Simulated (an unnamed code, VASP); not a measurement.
Au: VASP beside the unnamed code

```
CELL_PARAMETERS angstrom
0.00000 2.07827 2.07827
2.07827 0.00000 2.07827
2.07827 2.07827 0.00000
ATOMIC_POSITIONS crystal
Au 0.00000 0.00000 0.00000
```

Alike in both runs: task relaxation of cell and atoms; functional PBE; k mesh 17 × 17 × 17; occupations fermi-dirac, width 0.05 eV; non-collinear spin, spin-orbit coupling.

```csv
,VASP,unnamed code
version,VASP 6.6.1,unnamed code
potentials or method,"VASP PAW PBE potentials, release 64 (Au)","PAW with the unnamed code's default frozen-core files, fully relativistic files with spin-orbit coupling"
plane-wave cutoff (eV),600,420
valence electrons in the cell,11,19
```

```tsv
	VASP	unnamed code	unnamed code less VASP
relaxed volume (Å³/atom)	17.80	17.78	-0.020
relaxed length of the cell vector where the two differ most in proportion (Å)	2.931	2.930	-0.0011
```

VASP's potentials hold 11 valence electrons a cell and the unnamed code's 19, so a difference there can come from the potentials and not from the codes.

Run times:

|  | VASP | unnamed code |
| --- | --- | --- |
| wall time | not given | 20 s |
| run on | 1 core | 2 threads |
| processor | Intel Xeon 8259CL | Arm Neoverse V1 |
| launch command | `mpirun -np 1 vasp_ncl > vasp.out` | `dft run input.yaml --threads 2 --pin off --max-ram 5120MiB --backend cpu --events-out ev --progress --plain --runs-dir out` |

Each run was timed once on a host shared with other jobs, which can slow it. The unnamed code's time covers its whole relaxation, of 5 steps. The unnamed code was a development build. These times show the scale of the cost.
